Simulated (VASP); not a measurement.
# BaTiO3 (R3m) in VASP: single point with LDA

Aim: the single point of BaTiO3 with LDA.

Program: VASP 6.6.1. These are calculated values, not measurements. Logs are shortened: lines on timing, memory, paths and dates and some standing lists are left out, and cuts for length are marked.

### 1 The cell of the first run

It takes space group R3m (No. 160, trigonal). The conventional cell has a = 5.576 Å, b = 5.576 Å, c = 6.841 Å, α = 90.00°, β = 90.00°, γ = 120.00°. Within 3.6 Å of Ba (site symmetry 3m) lie 12 O at 2.74 to 2.84 Å and 8 Ti at 3.36 to 3.48 Å. Ti (site symmetry 3m) has 6 O at 1.89 to 2.06 Å within 2.5 Å. O (site symmetry m) has 2 Ti at 1.89 to 2.06 Å within 2.5 Å.

### 2 Single point, LDA

INCAR reads:

```
SYSTEM = BaTiO3
PREC = Accurate
ENCUT = 600
EDIFF = 1E-6
ISMEAR = 0
SIGMA = 0.02
LREAL = .False.
LASPH = .True.
NELM = 120
ALGO = Normal
ISIF = 2
LWAVE = .False.
LCHARG = .False.
GGA = CA
NBANDS = 28
GGA_COMPAT = .False.
```

KPOINTS reads:

```
regular mesh
0
Gamma
  9 9 9
  0 0 0
```

POSCAR reads:

```
BaTiO3
1.0
    2.7878135229      1.6095448879      2.2803108366
   -2.7878135229      1.6095448879      2.2803108366
    0.0000000000     -3.2190897758      2.2803108365
Ba Ti O
1 1 3
Direct
   -0.0008969452     -0.0008969452     -0.0008969452
    0.4904093338      0.4904093338      0.4904093338
    0.5084767364      0.5084767364      0.0127341387
    0.0127341387      0.5084767364      0.5084767364
    0.5084767364      0.0127341387      0.5084767364
```

Potentials or basis: VASP PAW LDA potentials, release 64 (Ba_sv, Ti_sv, O).

On the command line:

```
cat potpaw_LDA.64/Ba_sv/POTCAR potpaw_LDA.64/Ti_sv/POTCAR potpaw_LDA.64/O/POTCAR > POTCAR
mpirun -np 1 vasp_std > vasp.out
```

OUTCAR:

```text
SYSTEM = BaTiO3
   PREC = Accurate
   ENCUT = 600
   EDIFF = 1E-6
   ISMEAR = 0
   LREAL = .False.
   LASPH = .True.
   NELM = 120
   ISIF = 2
   GGA = CA

 ion  position               nearest neighbor table
   1  0.999  0.999  0.999-   4 2.74   5 2.74   3 2.74   3 2.79   3 2.79   5 2.79   4 2.79   4 2.79
                             5 2.79   4 2.84   5 2.84   3 2.84   2 3.36   2 3.40   2 3.40   2 3.40
   2  0.490  0.490  0.490-   3 1.89   4 1.89   5 1.89   3 2.06   4 2.06   5 2.06   1 3.36   1 3.40
                             1 3.40   1 3.40   1 3.44   1 3.44   1 3.44   1 3.48
   3  0.508  0.508  0.013-   2 1.89   2 2.06   1 2.74   1 2.79   1 2.79   1 2.84
   4  0.013  0.508  0.508-   2 1.89   2 2.06   1 2.74   1 2.79   1 2.79   1 2.84
   5  0.508  0.013  0.508-   2 1.89   2 2.06   1 2.74   1 2.79   1 2.79   1 2.84

  LATTYP: Found a trigonal (rhomboedric) cell.
 ALAT       =     3.9449152711
 COS(alpha) =     0.0011918516

  Lattice vectors:

 A1 = (   2.7878135229,   1.6095448879,   2.2803108366)
 A2 = (  -2.7878135229,   1.6095448879,   2.2803108366)
 A3 = (   0.0000000000,  -3.2190897758,   2.2803108365)

Analysis of symmetry for initial positions (statically):
=====================================================================
 Subroutine PRICEL returns:
 Original cell was already a primitive cell.

 Routine SETGRP: Setting up the symmetry group for a
 trigonal (rhombohedral) supercell.

 Subroutine GETGRP returns: Found  6 space group operations
 (whereof  6 operations were pure point group operations)
 out of a pool of 12 trial point group operations.

The static configuration has the point symmetry C_3v.

Analysis of symmetry for dynamics (positions and initial velocities):
=====================================================================
 Subroutine PRICEL returns:
 Original cell was already a primitive cell.

 Routine SETGRP: Setting up the symmetry group for a
 trigonal (rhombohedral) supercell.

 Subroutine GETGRP returns: Found  6 space group operations
 (whereof  6 operations were pure point group operations)
 out of a pool of 12 trial point group operations.

The dynamic configuration has the point symmetry C_3v.

 Subroutine INISYM returns: Found  6 space group operations
 (whereof  6 operations are pure point group operations),
 and found     1 'primitive' translations

----------------------------------------------------------------------------------------

                                     Primitive cell

  volume of cell :      61.3920

  direct lattice vectors                    reciprocal lattice vectors
     2.787813523  1.609544888  2.280310837     0.179352025  0.103548940  0.146178902
    -2.787813523  1.609544888  2.280310837    -0.179352025  0.103548940  0.146178902
     0.000000000 -3.219089776  2.280310836     0.000000000 -0.207097880  0.146178902

  length of vectors
     3.944915271  3.944915271  3.944915271     0.253491229  0.253491229  0.253491229

  position of ions in fractional coordinates (direct lattice)
     0.999103055  0.999103055  0.999103055
     0.490409334  0.490409334  0.490409334
     0.508476736  0.508476736  0.012734139
     0.012734139  0.508476736  0.508476736
     0.508476736  0.012734139  0.508476736

  ion indices of the primitive-cell ions
   primitive index   ion index
                 1           1
                 2           2
                 3           3
                 4           4
                 5           5

----------------------------------------------------------------------------------------

 KPOINTS: regular mesh

Automatic generation of k-mesh.
 Grid dimensions read from file:
 generate k-points for:    9    9    9

 Generating k-lattice:

  Cartesian coordinates                     Fractional coordinates (reciprocal lattice)
     0.019928003  0.011505438  0.016242100     0.111111111 -0.000000000  0.000000000
    -0.019928003  0.011505438  0.016242100    -0.000000000  0.111111111  0.000000000
     0.000000000 -0.023010876  0.016242100     0.000000000  0.000000000  0.111111111

  Length of vectors
     0.028165692  0.028165692  0.028165692

  Shift w.r.t. Gamma in fractional coordinates (k-lattice)
     0.000000000  0.000000000  0.000000000

 Subroutine IBZKPT returns following result:
 ===========================================

 Found     85 irreducible k-points:

 Following reciprocal coordinates:
            Coordinates               Weight
  0.000000  0.000000  0.000000      1.000000
  0.111111  0.000000  0.000000      6.000000
  0.222222 -0.000000  0.000000      6.000000
  0.333333 -0.000000 -0.000000      6.000000
  0.444444 -0.000000  0.000000      6.000000
  0.111111  0.111111  0.000000      6.000000
[... 16 lines left out ...]
 -0.333333  0.333333  0.000000      6.000000
  0.444444  0.444444  0.000000      6.000000
 [... further k-points ...]
   k-points           NKPTS =     85   k-points in BZ     NKDIM =     85   number of bands    NBANDS=     28
   number of dos      NEDOS =    301   number of ions     NIONS =      5
   total plane-waves  NPLWV =  32768
   dimension x,y,z NGX =    32 NGY =   32 NGZ =   32
   dimension x,y,z NGXF=    64 NGYF=   64 NGZF=   64
   ions per type =               1   1   3
   NGX,Y,Z   is equivalent  to a cutoff of  13.49, 13.49, 13.49 a.u.
   NGXF,Y,Z  is equivalent  to a cutoff of  26.97, 26.97, 26.97 a.u.
 SYSTEM =  BaTiO3
   PREC   = accura    normal or accurate (medium, high low for compatibility)
   ISTART =      0    job   : 0-new  1-cont  2-samecut
   ICHARG =      2    charge: 1-file 2-atom 10-const
   ISPIN  =      1    spin polarized calculation?
   LNONCOLLINEAR =      F non collinear calculations
   LSORBIT =      F    spin-orbit coupling
   LASPH  =      T    aspherical Exc in radial PAW
   ENCUT  =  600.0 eV  44.10 Ry    6.64 a.u.   7.88  7.88  7.88*2*pi/ulx,y,z
   NELM   =    120;   NELMIN=  2; NELMDL= -5     # of ELM steps
   EDIFF  = 0.1E-05   stopping-criterion for ELM
   LREAL  =      F    real-space projection
   EDIFFG = 0.1E-04   stopping-criterion for IOM
   NSW    =      0    number of steps for IOM
   IBRION =     -1    ionic relax: 0-MD 1-quasi-New 2-CG
   NFREE  =      0    steps in history (QN), initial steepest desc. (CG)
   ISIF   =      2    stress and relaxation
   ISYM   =      2    0-nonsym 1-usesym 2-fastsym
   POTIM  = 0.5000    time-step for ionic-motion
   TEBEG  =    0.0;   TEEND  =   0.0 temperature during run
   PSTRESS=    0.0 pullay stress
   NELECT =      40.0000    total number of electrons
   NUPDOWN=      -1.0000    fix difference up-down
   EMIN   =  10.00;   EMAX   =-10.00  energy-range for DOS
   EFERMI =   0.00;   METHOD = LEGACY
   ISMEAR =     0;   SIGMA  =   0.02  broadening in eV -4-tet -1-fermi 0-gaus
   EFERMI_NEDOS =   21; number of points for ismear=-14 and -15
   IALGO  =     38    algorithm
   IMIX   =      4    mixing-type and parameters
     AMIX     =   0.40;   BMIX     =  1.00
     AMIX_MAG =   1.60;   BMIX_MAG =  1.00
  volume/ion in A,a.u.               =      12.28        82.86
  Fermi-wavevector in a.u.,A,eV,Ry     =   1.419245  2.681985 27.405632  2.014257
  Thomas-Fermi vector in A             =   2.540286
   LORBIT       =      0    0 simple, 1 ext, 2 COOP (PROOUT), +10 PAW based schemes
   GGA     = CA    functional components
   LHFCALC =     F    Hartree Fock is set to
   AEXX    =    0.0000 exact exchange contribution
   IVDW    =     0    specifies the selected vdW correction
   LEPSILON=     F    determine dielectric tensor
   LRPA    =     F    only Hartree local field effects (RPA)
 non-spin polarized calculation
 Gauss-broadening in eV      SIGMA  =   0.02
  energy-cutoff  :      600.00
  volume of cell :       61.39
 maximum number of plane-waves:      2103
   NGX = 15   NGY = 15   NGZ = 15

 number of electron      40.0000016 magnetization

 Free energy of the ion-electron system (eV)
  ---------------------------------------------------
  ext. energy  EPLUGINS =         0.00000000
  ---------------------------------------------------
  free energy    TOTEN  =       -44.16566966 eV

  energy without entropy =      -44.16566966  energy(sigma->0) =      -44.16566966

 E-fermi :   4.0515     XC(G=0): -11.9539

 val. band max:        3.7986560735   @ k =   0.4444   0.4444   0.4444
 cond. band min:       5.9228725687   @ k =   0.0000   0.0000   0.0000
 fundamental gap:      2.1242164952
 Fermi energy:         4.0514997873

 k-point     1 :       0.0000    0.0000    0.0000
  band No.  band energies     occupation
      1     -51.6954      2.00000
      2     -28.3617      2.00000
      3     -28.3617      2.00000
      4     -28.3542      2.00000
      5     -20.7192      2.00000
      6     -12.8033      2.00000
[... 20 lines left out ...]
     27       8.8065      0.00000
     28      11.5262      0.00000

 k-point     2 :       0.1111    0.0000    0.0000
  band No.  band energies     occupation
      1     -51.6952      2.00000
      2     -28.3683      2.00000
      3     -28.3613      2.00000
      4     -28.3552      2.00000
      5     -20.7014      2.00000
      6     -12.8173      2.00000
[... 20 lines left out ...]
     27       9.0707      0.00000
     28      11.8316      0.00000

 k-point     3 :       0.2222   -0.0000    0.0000
  band No.  band energies     occupation
      1     -51.6948      2.00000
      2     -28.3879      2.00000
      3     -28.3605      2.00000
      4     -28.3551      2.00000
      5     -20.6557      2.00000
      6     -12.8982      2.00000
[... 20 lines left out ...]
     27       9.7867      0.00000
     28      12.4621      0.00000

 k-point     4 :       0.3333   -0.0000   -0.0000
  band No.  band energies     occupation
      1     -51.6943      2.00000
      2     -28.4106      2.00000
      3     -28.3595      2.00000
      4     -28.3543      2.00000
      5     -20.6026      2.00000
      6     -13.0356      2.00000
[... 578 lines left out ...]
     27      12.3435      0.00000
     28      13.5059      0.00000

 k-point    23 :      -0.3333    0.3333    0.0000
  band No.  band energies     occupation
      1     -51.6933      2.00000
      2     -28.4101      2.00000
      3     -28.4040      2.00000
      4     -28.3547      2.00000
      5     -20.5196      2.00000
      6     -12.7325      2.00000
[... 20 lines left out ...]
     27      12.4856      0.00000
     28      12.7596      0.00000

 k-point    24 :       0.4444    0.4444    0.0000
  band No.  band energies     occupation
      1     -51.6927      2.00000
      2     -28.4227      2.00000
      3     -28.4180      2.00000
      4     -28.3536      2.00000
      5     -20.4731      2.00000
      6     -12.5234      2.00000
[... 20 lines left out ...]
     27      12.1706      0.00000
     28      13.9471      0.00000

 [... further k-points ...]

------------------------ aborting loop because EDIFF is reached ----------------------------------------

  FORCE on cell =-STRESS in cart. coord.  units (eV):
  Direction    XX          YY          ZZ          XY          YZ          ZX
  --------------------------------------------------------------------------------------
  -------------------------------------------------------------------------------------
  Total        0.8995829      0.8995829      0.8774084      0.0000000      0.0000000      0.0000000
  in kB       23.4768400     23.4768400     22.8981424      0.0000000      0.0000000      0.0000000
  external PRESSURE =      23.2839408 kB  Pullay stress =       0.0000000 kB

 VOLUME and BASIS-vectors are now :
 -----------------------------------------------------------------------------
  energy-cutoff  :      600.00
  volume of cell :       61.39
      direct lattice vectors                 reciprocal lattice vectors
     2.787813523  1.609544888  2.280310837     0.179352025  0.103548940  0.146178902
    -2.787813523  1.609544888  2.280310837    -0.179352025  0.103548940  0.146178902
     0.000000000 -3.219089776  2.280310836     0.000000000 -0.207097880  0.146178902

 POSITION                                       TOTAL-FORCE (eV/Angst)
 -----------------------------------------------------------------------------------
      0.00000      0.00000      6.83480         0.000000      0.000000      0.035936
      0.00000      0.00000      3.35486         0.000000      0.000000      0.085015
      0.00000      1.59584      2.34801         0.000000      0.037861     -0.040317
     -1.38204     -0.79792      2.34801        -0.032789     -0.018931     -0.040317
      1.38204     -0.79792      2.34801         0.032789     -0.018931     -0.040317
 -----------------------------------------------------------------------------------
    total drift:                                0.000000     -0.000001     -0.000469

  FREE ENERGIE OF THE ION-ELECTRON SYSTEM (eV)
  ---------------------------------------------------
  free  energy   TOTEN  =       -44.1656696557 eV

  energy  without entropy=      -44.1656696557  energy(sigma->0) =      -44.16566966
```

It took 3.9 min on 1 thread of Oxide Virtual Turin-like, shared host; peak memory 0.25 GiB.

What came out:

* Free energy: -44.1657 eV
* Pressure: 2.3 GPa
* Largest force: 0.085 eV/Å
* Band gap on the k mesh: 2.12 eV (least direct gap 2.32 eV)

Forces on the atoms (eV/Å):
```
Ba   0.000  0.000  0.036
Ti   0.000  0.000  0.085
O    0.000  0.038 -0.040
O   -0.033 -0.019 -0.040
O    0.033 -0.019 -0.040
```

Caveat: spin-orbit coupling is left out, which moves the levels of the heavy elements.
